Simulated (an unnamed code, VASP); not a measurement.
**MnSi15: VASP beside the unnamed code**

Contents of INCAR:

```
PREC = Accurate
ENCUT = 680
EDIFF = 1E-6
ISMEAR = 0
SIGMA = 0.05
LREAL = Auto
LASPH = T
NELM = 200
ALGO = Normal
ISIF = 2
LWAVE = F
LCHARG = F
LMAXMIX = 4
LDAU = T
LDAUTYPE = 2
LDAUL = 2 -1
LDAUU = 5.5 0
LDAUJ = 0 0
LDAUPRINT = 1
GGA = PS
NBANDS = 52
GGA_COMPAT = F
```

Contents of KPOINTS:

```
regular mesh
0
Gamma
  3 3 3
```

POSCAR

```
MnSi15
1.0
    0.0000000000      5.4370000000      5.4370000000
    5.4370000000      0.0000000000      5.4370000000
    5.4370000000      5.4370000000      0.0000000000
Mn Si
1 15
Direct
    0.0000000000      1.0000000000      1.0000000000
    0.9996156210      0.9996156210      0.5003843790
    0.9996156210      0.5003843790      0.9996156210
    0.9996156210      0.5003843790      0.5003843790
    0.5003843790      0.9996156210      0.9996156210
    0.5003843790      0.9996156210      0.5003843790
    0.5003843790      0.5003843790      0.9996156210
    0.5000000000      0.5000000000      0.5000000000
    0.1288894793      0.1288894793      0.1288894793
    0.1288894793      0.1288894793      0.6133315620
    0.1288894793      0.6133315620      0.1288894793
    0.1256551594      0.6247816135      0.6247816135
    0.6133315620      0.1288894793      0.1288894793
    0.6247816135      0.1256551594      0.6247816135
    0.6247816135      0.6247816135      0.1256551594
    0.6247816135      0.6247816135      0.6247816135
```

Input for the unnamed code:

```yaml
crystal:
  lattice:
    - [0.0, 5.437, 5.437]
    - [5.437, 0.0, 5.437]
    - [5.437, 5.437, 0.0]
  atoms:
    - { symbol: Mn, position: [0.0, 1.0, 1.0] }
    - { symbol: Si, position: [0.999615621, 0.999615621, 0.500384379] }
    - { symbol: Si, position: [0.999615621, 0.500384379, 0.999615621] }
    - { symbol: Si, position: [0.999615621, 0.500384379, 0.500384379] }
    - { symbol: Si, position: [0.500384379, 0.999615621, 0.999615621] }
    - { symbol: Si, position: [0.500384379, 0.999615621, 0.500384379] }
    - { symbol: Si, position: [0.500384379, 0.500384379, 0.999615621] }
    - { symbol: Si, position: [0.5, 0.5, 0.5] }
    - { symbol: Si, position: [0.1288894793, 0.1288894793, 0.1288894793] }
    - { symbol: Si, position: [0.1288894793, 0.1288894793, 0.613331562] }
    - { symbol: Si, position: [0.1288894793, 0.613331562, 0.1288894793] }
    - { symbol: Si, position: [0.1256551594, 0.6247816135, 0.6247816135] }
    - { symbol: Si, position: [0.613331562, 0.1288894793, 0.1288894793] }
    - { symbol: Si, position: [0.6247816135, 0.1256551594, 0.6247816135] }
    - { symbol: Si, position: [0.6247816135, 0.6247816135, 0.1256551594] }
    - { symbol: Si, position: [0.6247816135, 0.6247816135, 0.6247816135] }
basis:
  ecutwfc: 420
  ecutrho_ratio: 4
kpoints:
  mp_grid: { grid: [3, 3, 3] }
hamiltonian:
  xc: pbesol
  hubbard: { sites: [{ site: 0, l: d, u_eff: 5.5 }] }
scf:
  occupations: { method: gaussian, width: 0.05 }
  lower_state_search: "off"
  max_iter: 150
output:
  forces: true
  stress: true
  eigenvalues: true
  populations: true
  hubbard: { sites: [{ site: 0, l: d }] }
```

Alike in both runs: task single point; functional PBEsol; k mesh 3 × 3 × 3; occupations gaussian, width 0.05 eV; no spin polarisation; Hubbard terms Mn d U = 5.5 eV.

|  | VASP | unnamed code |
| --- | --- | --- |
| version | VASP 6.6.1 | unnamed code |
| potentials or method | VASP PAW PBE potentials, release 64 (Mn_sv, Si) | scalar-relativistic, plane waves, PAW |
| plane-wave cutoff (eV) | 680 | 420 |
| valence electrons in the cell | 75 | 75 |

The unnamed code gave:

- gap on the k mesh at the Fermi level (eV): none
- pressure (GPa): 0.1
- rms of the force components (eV/Å): 0.254

Task: Estimate VASP's values.

Result: gap on the k mesh at the Fermi level (eV): none; pressure (GPa): 0.3; rms of the force components (eV/Å): 0.250.

VASP's potentials were made for PBE, not for PBEsol. The programs project onto different local orbitals, so the same U acts differently, and such runs can settle in different states. Atom by atom the forces differ by 0.008 eV/Å (rms over components). A gap of «none» marks a metal or a gap that the smearing closes. The unnamed code's warnings: filled band counts differ across k points.

Time and hardware:

- unnamed code: 1.7 s of wall time on 4 threads of an AMD EPYC 9R45 (Zen 5), started by `dft run input.yaml --threads 4 --pin off --max-ram 8192MiB --backend cpu --events-out ev --progress --plain --runs-dir out`.

Each run was timed once on a shared host, so it is rough. A time includes anything else that the run computed. The unnamed code was a development build.
